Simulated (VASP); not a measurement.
# HfO2 (Fm-3m) in VASP: single point with r2SCAN

Aim: the single point of HfO2 with r2SCAN.

Everything below comes from runs of VASP 6.6.1. Logs are shortened: lines on timing, memory, paths and dates and some standing lists are left out, and cuts for length are marked.

## (1) The cell of the first run

It takes space group Fm-3m (No. 225, cubic). Conventional cell: a = 5.524 Å, b = 5.524 Å, c = 5.524 Å, α = 90.00°, β = 90.00°, γ = 90.00°. Hf (site symmetry m-3m) has 8 O at 2.39 Å within 3.2 Å. Within 3.2 Å of O (site symmetry -43m) lie 4 Hf at 2.39 Å and 6 O at 2.76 Å.

## (2) Single point, r2SCAN (strain +0.080 along x and y, +0.080 along z)

The input, POSCAR:

```
HfO2
1.0
    0.0000000000      2.7621000000      2.7621000000
    2.7621000000      0.0000000000      2.7621000000
    2.7621000000      2.7621000000      0.0000000000
Hf O
1 2
Direct
    0.0000000000      0.0000000000      0.0000000000
    0.2500000000      0.2500000000      0.2500000000
    0.7500000000      0.7500000000      0.7500000000
```

The input, INCAR.step1:

```
SYSTEM = HfO2
ALGO = Normal
EDIFF = 1E-5
ENCUT = 660
GGA = PE
GGA_COMPAT = .False.
ISMEAR = 0
LASPH = .True.
LCHARG = .False.
LREAL = .False.
LWAVE = .True.
NBANDS = 18
NELM = 120
PREC = Accurate
SIGMA = 0.05
```

The input, INCAR.step2:

```
SYSTEM = HfO2
ALGO = Normal
EDIFF = 1E-6
ENCUT = 660
GGA_COMPAT = .False.
ISIF = 2
ISMEAR = 0
ISTART = 1
LASPH = .True.
LCHARG = .False.
LMIXTAU = .True.
LREAL = .False.
LWAVE = .False.
METAGGA = R2SCAN
NBANDS = 18
NELM = 120
PREC = Accurate
SIGMA = 0.05
```

The input, KPOINTS:

```
k-points
0
Gamma
  8 8 8
  0 0 0
```

Potentials or basis: VASP PAW PBE potentials, release 64 (Hf_pv, O).

Run with:

```
cat potpaw_PBE.64/Hf_pv/POTCAR potpaw_PBE.64/O/POTCAR > POTCAR
cp INCAR.step1 INCAR
mpirun -np 1 vasp_std > vasp.out
cp INCAR.step2 INCAR
mpirun -np 1 vasp_std > vasp.out
```

OUTCAR:

```text
SYSTEM = HfO2
   EDIFF = 1E-6
   ENCUT = 660
   ISIF = 2
   ISMEAR = 0
   ISTART = 1
   LASPH = .True.
   LREAL = .False.
   METAGGA = R2SCAN
   NELM = 120
   PREC = Accurate

 ion  position               nearest neighbor table
   1  0.000  0.000  0.000-   3 2.39   3 2.39   3 2.39   2 2.39   3 2.39   2 2.39   2 2.39   2 2.39

   2  0.250  0.250  0.250-   1 2.39   1 2.39   1 2.39   1 2.39
   3  0.750  0.750  0.750-   1 2.39   1 2.39   1 2.39   1 2.39

  LATTYP: Found a face centered cubic cell.
 ALAT       =     5.5242000000

  Lattice vectors:

 A1 = (   0.0000000000,   2.7621000000,   2.7621000000)
 A2 = (   2.7621000000,   0.0000000000,   2.7621000000)
 A3 = (   2.7621000000,   2.7621000000,   0.0000000000)

Analysis of symmetry for initial positions (statically):
=====================================================================
 Subroutine PRICEL returns:
 Original cell was already a primitive cell.

 Routine SETGRP: Setting up the symmetry group for a
 face centered cubic supercell.

 Subroutine GETGRP returns: Found 48 space group operations
 (whereof 48 operations were pure point group operations)
 out of a pool of 48 trial point group operations.

The static configuration has the point symmetry O_h .

Analysis of symmetry for dynamics (positions and initial velocities):
=====================================================================
 Subroutine PRICEL returns:
 Original cell was already a primitive cell.

 Routine SETGRP: Setting up the symmetry group for a
 face centered cubic supercell.

 Subroutine GETGRP returns: Found 48 space group operations
 (whereof 48 operations were pure point group operations)
 out of a pool of 48 trial point group operations.

The dynamic configuration has the point symmetry O_h .

 Subroutine INISYM returns: Found 48 space group operations
 (whereof 48 operations are pure point group operations),
 and found     1 'primitive' translations

----------------------------------------------------------------------------------------

                                     Primitive cell

  volume of cell :      42.1452

  direct lattice vectors                    reciprocal lattice vectors
     0.000000000  2.762100000  2.762100000    -0.181021686  0.181021686  0.181021686
     2.762100000  0.000000000  2.762100000     0.181021686 -0.181021686  0.181021686
     2.762100000  2.762100000  0.000000000     0.181021686  0.181021686 -0.181021686

  length of vectors
     3.906199281  3.906199281  3.906199281     0.313538758  0.313538758  0.313538758

  position of ions in fractional coordinates (direct lattice)
     0.000000000  0.000000000  0.000000000
     0.250000000  0.250000000  0.250000000
     0.750000000  0.750000000  0.750000000

  ion indices of the primitive-cell ions
   primitive index   ion index
                 1           1
                 2           2
                 3           3

----------------------------------------------------------------------------------------

 KPOINTS: k-points

Automatic generation of k-mesh.
 Grid dimensions read from file:
 generate k-points for:    8    8    8

 Generating k-lattice:

  Cartesian coordinates                     Fractional coordinates (reciprocal lattice)
    -0.022627711  0.022627711  0.022627711     0.125000000  0.000000000  0.000000000
     0.022627711 -0.022627711  0.022627711     0.000000000  0.125000000  0.000000000
     0.022627711  0.022627711 -0.022627711     0.000000000  0.000000000  0.125000000

  Length of vectors
     0.039192345  0.039192345  0.039192345

  Shift w.r.t. Gamma in fractional coordinates (k-lattice)
     0.000000000  0.000000000  0.000000000

 Subroutine IBZKPT returns following result:
 ===========================================

 Found     29 irreducible k-points:

 Following reciprocal coordinates:
            Coordinates               Weight
  0.000000  0.000000  0.000000      1.000000
  0.125000  0.000000  0.000000      8.000000
  0.250000  0.000000  0.000000      8.000000
  0.375000  0.000000  0.000000      8.000000
  0.500000  0.000000  0.000000      4.000000
  0.125000  0.125000  0.000000      6.000000
[... 16 lines left out ...]
  0.500000  0.250000  0.125000     48.000000
 -0.375000  0.250000  0.125000     24.000000
 [... further k-points ...]
   k-points           NKPTS =     29   k-points in BZ     NKDIM =     29   number of bands    NBANDS=     18
   number of dos      NEDOS =    301   number of ions     NIONS =      3
   total plane-waves  NPLWV =  46656
   dimension x,y,z NGX =    36 NGY =   36 NGZ =   36
   dimension x,y,z NGXF=    72 NGYF=   72 NGZF=   72
   ions per type =               1   2
   NGX,Y,Z   is equivalent  to a cutoff of  15.32, 15.32, 15.32 a.u.
   NGXF,Y,Z  is equivalent  to a cutoff of  30.64, 30.64, 30.64 a.u.
 SYSTEM =  HfO2
   PREC   = accura    normal or accurate (medium, high low for compatibility)
   ISTART =      1    job   : 0-new  1-cont  2-samecut
   ICHARG =      0    charge: 1-file 2-atom 10-const
   ISPIN  =      1    spin polarized calculation?
   LNONCOLLINEAR =      F non collinear calculations
   LSORBIT =      F    spin-orbit coupling
   LASPH  =      T    aspherical Exc in radial PAW
   ENCUT  =  660.0 eV  48.51 Ry    6.96 a.u.   8.18  8.18  8.18*2*pi/ulx,y,z
   NELM   =    120;   NELMIN=  2; NELMDL=  0     # of ELM steps
   EDIFF  = 0.1E-05   stopping-criterion for ELM
   LREAL  =      F    real-space projection
   EDIFFG = 0.1E-04   stopping-criterion for IOM
   NSW    =      0    number of steps for IOM
   IBRION =     -1    ionic relax: 0-MD 1-quasi-New 2-CG
   NFREE  =      0    steps in history (QN), initial steepest desc. (CG)
   ISIF   =      2    stress and relaxation
   ISYM   =      2    0-nonsym 1-usesym 2-fastsym
   POTIM  = 0.5000    time-step for ionic-motion
   TEBEG  =    0.0;   TEEND  =   0.0 temperature during run
   PSTRESS=    0.0 pullay stress
   NELECT =      22.0000    total number of electrons
   NUPDOWN=      -1.0000    fix difference up-down
   EMIN   =  10.00;   EMAX   =-10.00  energy-range for DOS
   EFERMI =   0.00;   METHOD = LEGACY
   ISMEAR =     0;   SIGMA  =   0.05  broadening in eV -4-tet -1-fermi 0-gaus
   EFERMI_NEDOS =   21; number of points for ismear=-14 and -15
   IALGO  =     38    algorithm
   IMIX   =      4    mixing-type and parameters
     AMIX     =   0.40;   BMIX     =  1.00
     AMIX_MAG =   1.60;   BMIX_MAG =  1.00
  volume/ion in A,a.u.               =      14.05        94.80
  Fermi-wavevector in a.u.,A,eV,Ry     =   1.318155  2.490951 23.640550  1.737531
  Thomas-Fermi vector in A             =   2.448145
   LORBIT       =      0    0 simple, 1 ext, 2 COOP (PROOUT), +10 PAW based schemes
   METAGGA = R2SCAN    functional components
   LHFCALC =     F    Hartree Fock is set to
   AEXX    =    0.0000 exact exchange contribution
   IVDW    =     0    specifies the selected vdW correction
   LEPSILON=     F    determine dielectric tensor
   LRPA    =     F    only Hartree local field effects (RPA)
 non-spin polarized calculation
 Gauss-broadening in eV      SIGMA  =   0.05
  energy-cutoff  :      660.00
  volume of cell :       42.15
 maximum number of plane-waves:      1639
 NGX is ok and might be reduce to    36
   NGX = 17   NGY = 17   NGZ = 17

 number of electron      22.0000003 magnetization

 Free energy of the ion-electron system (eV)
  ---------------------------------------------------
  ext. energy  EPLUGINS =         0.00000000
  ---------------------------------------------------
  free energy    TOTEN  =       -66.82446662 eV

  energy without entropy =      -66.82446662  energy(sigma->0) =      -66.82446662

 E-fermi :   2.2232     XC(G=0): -11.1541

 val. band max:        1.9486499465   @ k =   0.5000   0.5000   0.0000
 cond. band min:       5.4496650654   @ k =   0.5000   0.5000   0.0000
 fundamental gap:      3.5010151190
 Fermi energy:         2.2232279255

 k-point     1 :       0.0000    0.0000    0.0000
  band No.  band energies     occupation
      1     -30.0354      2.00000
      2     -30.0354      2.00000
      3     -30.0354      2.00000
      4     -16.3480      2.00000
      5     -14.4690      2.00000
      6      -2.0836      2.00000
[... 10 lines left out ...]
     17       9.9213      0.00000
     18      12.9555      0.00000

 k-point     2 :       0.1250    0.0000    0.0000
  band No.  band energies     occupation
      1     -30.0535      2.00000
      2     -30.0376      2.00000
      3     -30.0376      2.00000
      4     -16.2389      2.00000
      5     -14.5568      2.00000
      6      -1.9727      2.00000
[... 10 lines left out ...]
     17       9.7648      0.00000
     18      12.9520      0.00000

 k-point     3 :       0.2500    0.0000    0.0000
  band No.  band energies     occupation
      1     -30.0968      2.00000
      2     -30.0429      2.00000
      3     -30.0429      2.00000
      4     -15.9637      2.00000
      5     -14.7647      2.00000
      6      -1.6897      2.00000
[... 10 lines left out ...]
     17       9.4664      0.00000
     18      12.8768      0.00000

 k-point     4 :       0.3750    0.0000    0.0000
  band No.  band energies     occupation
      1     -30.1393      2.00000
      2     -30.0481      2.00000
      3     -30.0481      2.00000
      4     -15.6588      2.00000
      5     -14.9803      2.00000
      6      -1.3811      2.00000
[... 10 lines left out ...]
     17      10.2112      0.00000
     18      12.0939      0.00000

 k-point     5 :       0.5000    0.0000    0.0000
  band No.  band energies     occupation
      1     -30.1568      2.00000
      2     -30.0503      2.00000
      3     -30.0503      2.00000
      4     -15.5076      2.00000
      5     -15.0882      2.00000
      6      -1.2447      2.00000
[... 10 lines left out ...]
     17      10.5599      0.00000
     18      11.8986      0.00000

 k-point     6 :       0.1250    0.1250    0.0000
  band No.  band energies     occupation
      1     -30.0549      2.00000
      2     -30.0407      2.00000
      3     -30.0407      2.00000
      4     -16.2022      2.00000
      5     -14.5847      2.00000
      6      -1.9812      2.00000
[... 10 lines left out ...]
     17       9.6523      0.00000
     18      12.9502      0.00000

 k-point     7 :       0.2500    0.1250    0.0000
  band No.  band energies     occupation
      1     -30.0868      2.00000
      2     -30.0466      2.00000
      3     -30.0462      2.00000
      4     -15.9814      2.00000
      5     -14.7483      2.00000
      6      -1.7908      2.00000
[... 10 lines left out ...]
     17       9.4921      0.00000
     18      12.9346      0.00000

 k-point     8 :       0.3750    0.1250    0.0000
  band No.  band energies     occupation
      1     -30.1263      2.00000
      2     -30.0546      2.00000
      3     -30.0518      2.00000
      4     -15.6850      2.00000
      5     -14.9536      2.00000
      6      -1.5323      2.00000
[... 10 lines left out ...]
     17      10.2054      0.00000
     18      12.6098      0.00000
[... 229 lines left out ...]
     17      12.1737      0.00000
     18      12.9441      0.00000

 k-point    20 :      -0.3750    0.3750    0.0000
  band No.  band energies     occupation
      1     -30.1384      2.00000
      2     -30.1002      2.00000
      3     -30.0645      2.00000
      4     -15.2307      2.00000
      5     -15.2238      2.00000
      6      -2.6160      2.00000
[... 10 lines left out ...]
     17      12.8149      0.00000
     18      13.1627      0.00000

 k-point    21 :       0.5000    0.5000    0.0000
  band No.  band energies     occupation
      1     -30.1643      2.00000
      2     -30.0713      2.00000
      3     -30.0713      2.00000
      4     -15.2558      2.00000
      5     -15.1819      2.00000
      6      -3.0788      2.00000
[... 10 lines left out ...]
     17      12.8732      0.00000
     18      12.9999      0.00000

 k-point    22 :       0.3750    0.2500    0.1250
  band No.  band energies     occupation
      1     -30.1102      2.00000
      2     -30.0629      2.00000
      3     -30.0494      2.00000
      4     -15.7493      2.00000
      5     -14.9051      2.00000
      6      -1.7800      2.00000
[... 10 lines left out ...]
     17       9.9099      0.00000
     18      12.9175      0.00000

 k-point    23 :       0.5000    0.2500    0.1250
  band No.  band energies     occupation
      1     -30.1316      2.00000
      2     -30.0782      2.00000
      3     -30.0552      2.00000
      4     -15.4948      2.00000
      5     -15.0680      2.00000
      6      -1.7824      2.00000
[... 10 lines left out ...]
     17      11.0876      0.00000
     18      12.7783      0.00000

 k-point    24 :      -0.3750    0.2500    0.1250
  band No.  band energies     occupation
      1     -30.1402      2.00000
      2     -30.0843      2.00000
      3     -30.0581      2.00000
      4     -15.3655      2.00000
      5     -15.1547      2.00000
      6      -1.7892      2.00000
[... 10 lines left out ...]
     17      11.8860      0.00000
     18      12.3412      0.00000

 [... further k-points ...]

------------------------ aborting loop because EDIFF is reached ----------------------------------------

  FORCE on cell =-STRESS in cart. coord.  units (eV):
  Direction    XX          YY          ZZ          XY          YZ          ZX
  --------------------------------------------------------------------------------------
  -------------------------------------------------------------------------------------
  Total      -11.3345245    -11.3345245    -11.3345245      0.0000000     -0.0000000      0.0000000
  in kB     -430.8892880   -430.8892880   -430.8892880      0.0000000     -0.0000000      0.0000000
  external PRESSURE =    -430.8892880 kB  Pullay stress =       0.0000000 kB

 VOLUME and BASIS-vectors are now :
 -----------------------------------------------------------------------------
  energy-cutoff  :      660.00
  volume of cell :       42.15
      direct lattice vectors                 reciprocal lattice vectors
     0.000000000  2.762100000  2.762100000    -0.181021686  0.181021686  0.181021686
     2.762100000  0.000000000  2.762100000     0.181021686 -0.181021686  0.181021686
     2.762100000  2.762100000  0.000000000     0.181021686  0.181021686 -0.181021686

 POSITION                                       TOTAL-FORCE (eV/Angst)
 -----------------------------------------------------------------------------------
      0.00000      0.00000      0.00000         0.000000     -0.000000     -0.000000
      1.38105      1.38105      1.38105         0.000000      0.000000     -0.000000
      4.14315      4.14315      4.14315        -0.000000     -0.000000      0.000000
 -----------------------------------------------------------------------------------
    total drift:                                0.000000      0.000000      0.000000

  FREE ENERGIE OF THE ION-ELECTRON SYSTEM (eV)
  ---------------------------------------------------
  free  energy   TOTEN  =       -66.8244666216 eV

  energy  without entropy=      -66.8244666216  energy(sigma->0) =      -66.82446662
```

Run time: 2.4 min. Hardware: 1 thread of Intel Xeon 8481C, shared host; peak memory 0.23 GiB.

Results:

```
Free energy            : -66.8245 eV
Pressure               : -43.1 GPa
Band gap on the k mesh : 3.50 eV
```

Caveat: the cell differs from its parent crystal (strain +0.080 along x and y, +0.080 along z); the cell stands under tension; the PAW data sets were made with another functional, which shifts forces and pressure a little; spin-orbit coupling is left out, which moves the levels of the heavy elements. A k mesh can miss the band edges.
